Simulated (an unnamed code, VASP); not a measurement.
**B in VASP and in the unnamed code**

INCAR

```
SYSTEM = B
PREC     = Accurate       ! precision mode
ENCUT    = 1230           ! plane-wave cutoff, eV
EDIFF    = 1E-7           ! SCF threshold, eV
ISMEAR   = 0              ! smearing method
SIGMA    = 0.1            ! smearing width, eV
LREAL    = .FALSE.        ! projectors in reciprocal space
LASPH    = .TRUE.         ! aspherical terms in the spheres
NELM     = 120            ! most SCF steps
ALGO     = Normal         ! electronic algorithm
ISIF     = 3              ! what is computed and relaxed
LWAVE    = .FALSE.        ! write WAVECAR
LCHARG   = .FALSE.        ! write CHGCAR
GGA      = PE             ! functional
IBRION   = 2              ! ionic algorithm
NSW      = 90             ! ionic steps
EDIFFG   = -0.04          ! ionic threshold
GGA_COMPAT= .FALSE.      
NELMIN   = 4
```

The input KPOINTS:

```
regular mesh
0
G
  8 4 6
  0 0 0
```

Contents of POSCAR:

```
B
1.0
    2.2431324700      0.0000000000      0.0000000000
    0.0000000000      3.8851304200      0.0000000000
    0.0000000000      0.0000000000      3.5343820700
B
4
Direct
    0.6700000000      0.8199999900      0.6999999900
    0.3300000000      0.1800000100      0.6999999900
    0.1700000000      0.6800000100      0.3000000100
    0.8300000000      0.3199999900      0.3000000100
```

Input for the unnamed code:

```yaml
crystal:
  lattice:
    - [2.24313247, 0.0, 0.0]
    - [0.0, 3.88513042, 0.0]
    - [0.0, 0.0, 3.53438207]
  atoms:
    - { symbol: B, position: [0.67, 0.81999999, 0.69999999] }
    - { symbol: B, position: [0.33, 0.18000001, 0.69999999] }
    - { symbol: B, position: [0.17, 0.68000001, 0.30000001] }
    - { symbol: B, position: [0.83, 0.31999999, 0.30000001] }
basis:
  ecutwfc: 420
kpoints:
  mp_grid: { grid: [8, 4, 6] }
hamiltonian:
  xc: pbe
scf:
  occupations: { method: gaussian, width: 0.1 }
  lower_state_search: "off"
output:
  forces: true
  stress: true
  eigenvalues: true
relax:
  adjacent_minimum: "off"
  f_tol: 0.04
  max_steps: 70
  cell: { stress_tol: 0.4 }
```

Alike in both runs: task relaxation of cell and atoms; functional PBE; k mesh 8 × 4 × 6; occupations gaussian, width 0.1 eV; no spin polarisation.

```csv
,VASP,unnamed code
version,VASP 6.6.1,unnamed code
potentials or method,"VASP PAW PBE potentials, release 64 (B_h)","scalar-relativistic, plane waves, PAW"
plane-wave cutoff (eV),1230,420
valence electrons in the cell,12,12
```

|  | VASP | unnamed code | unnamed code less VASP |
| --- | --- | --- | --- |
| gap on the k mesh at the Fermi level, each at its own relaxed structure (eV) | none | none | - |
| relaxed volume (Å³/atom) | 7.80 | 6.68 | -1.120 |
| relaxed length of the cell vector where the two differ most in proportion (Å) | 6.676 | 5.156 | -1.5204 |

A gap of «none» marks a metal or a gap that the smearing closes. One of these differences is far larger than is usual between the two programs; its cause wasn't traced.

The k mesh is coarse, so the values compare programs but aren't converged.

Cost of the runs:

- unnamed code: 44 s of wall time on 1 thread of an Intel Xeon Platinum 8488C (Sapphire Rapids), started by `dft run input.yaml --threads 1 --pin off --max-ram 2560MiB --backend cpu --events-out ev --progress --plain --runs-dir out`.

Each time is that of a single run on a shared host, so it is rough. The unnamed code's time covers its whole relaxation, of 27 steps. The unnamed code was a development build.
